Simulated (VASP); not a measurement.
Here is a VASP 6.6.1 calculation.

INCAR

```
  PREC = Accurate
  ENCUT = 500
  EDIFF = 1E-6
  ISMEAR = -1
  SIGMA = 0.1
  LREAL = False
  LASPH = True
  NELM = 200
  ALGO = Normal
  ISIF = 2
  LWAVE = False
  LCHARG = True
  ISPIN = 2
  MAGMOM = 1
  LORBIT = 11
  LMAXMIX = 4
  GGA = PE
  LELF = True
  LVHAR = True
  NBANDS = 16
  GGA_COMPAT = False
```

KPOINTS

```
Automatic mesh
0
Gamma
  7 7 7
```

The input POSCAR:

```
Nb
1.0
   -1.6535683342      1.6535683342      1.6535683342
    1.6535683342     -1.6535683342      1.6535683342
    1.6535683342      1.6535683342     -1.6535683342
Nb
1
Direct
    0.0000000000      0.0000000000      0.0000000000
```

Potentials or basis: VASP PAW PBE potentials, release 64 (Nb_sv).

The run is started by

```sh
$ cat potpaw_PBE.64/Nb_sv/POTCAR > POTCAR
$ mpirun -np 1 vasp_std > vasp.out
```

(1) What does it give for the pressure?

(2) Estimate the net moment.

Answers

(1) 0.7 GPa.

(2) 0.00 μB per cell.

Caveat: the k points lie up to 0.38 Å⁻¹ apart.

Run time: the PBE single point behind this needed 16 s of wall time on one MPI rank of Intel Xeon 8481C. The host was shared with other jobs, which can slow a run.
